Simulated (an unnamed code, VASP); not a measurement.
ZnS in VASP and in the unnamed code

File INCAR:

```
ALGO     = Normal         # electronic algorithm
EDIFF    = 1E-6           # SCF threshold, eV
EDIFFG   = -0.05          # ionic threshold
ENCUT    = 600            # plane-wave cutoff, eV
GGA      = PE             # functional
IBRION   = 2              # ionic algorithm
ISIF     = 3              # what is computed and relaxed
ISMEAR   = 0              # smearing method
LASPH    = True           # aspherical terms in the spheres
LCHARG   = False          # write CHGCAR
LREAL    = False          # projectors in reciprocal space
LWAVE    = False          # write WAVECAR
NELM     = 80             # most SCF steps
NSW      = 80             # ionic steps
PREC     = Accurate       # precision mode
SIGMA    = 0.1            # smearing width, eV
```

KPOINTS

```
k-points
0
Gamma
  6 6 6
```

POSCAR

```
ZnS
1.0
    0.0000000000      2.9635690125      2.9635690125
    2.9635690125      0.0000000000      2.9635690125
    2.9635690125      2.9635690125      0.0000000000
Zn S
1 1
Direct
    0.0000000000      0.0000000000      0.0000000000
    0.2500000000      0.2500000000      0.2500000000
```

Input for the unnamed code:

```yaml
crystal:
  lattice:
    - [0.0, 2.9635690125, 2.9635690125]
    - [2.9635690125, 0.0, 2.9635690125]
    - [2.9635690125, 2.9635690125, 0.0]
  atoms:
    - { symbol: Zn, position: [0.0, 0.0, 0.0] }
    - { symbol: S, position: [0.25, 0.25, 0.25] }
basis:
  ecutwfc: 420
kpoints:
  mp_grid: { grid: [6, 6, 6] }
hamiltonian:
  xc: pbe
scf:
  occupations: { method: gaussian, width: 0.1 }
output:
  forces: true
  stress: true
  eigenvalues: true
relax:
  adjacent_minimum: "off"
  f_tol: 0.05
  max_steps: 60
  cell: { stress_tol: 0.5 }
```

Alike in both runs: task relaxation of cell and atoms; functional PBE; k mesh 6 × 6 × 6; occupations gaussian, width 0.1 eV; no spin polarisation.

|  | VASP | unnamed code |
| --- | --- | --- |
| version | VASP 6.6.1 | unnamed code |
| potentials or method | VASP PAW PBE potentials, release 64 (Zn, S), cutoff 600 eV | scalar-relativistic, plane waves, PAW |
| valence electrons in the cell | 18 | 18 |

VASP gave:

- gap on the k mesh at the Fermi level, each at its own relaxed structure (eV): 2.00
- relaxed volume (Å³/atom): 20.27
- relaxed cell length with the largest relative difference (Å): 3.856

Task: Estimate the unnamed code's values.

Result: gap on the k mesh at the Fermi level, each at its own relaxed structure (eV): 2.01; relaxed volume (Å³/atom): 20.18; relaxed cell length with the largest relative difference (Å): 3.850.

Noted on VASP's run: the volume moved by over 15 %.

How long it took:

- unnamed code: 15 s of wall time on 1 thread (processor not recorded), started by `dft run input.yaml --threads 1 --pin off --max-ram 1331MiB --backend cpu --events-out ev --progress --plain --runs-dir out`.

Each time is that of a single run on a host shared with other jobs, which can slow it. The unnamed code's time covers its whole relaxation, of 6 steps. The unnamed code was a development build. These times show the scale of the cost.
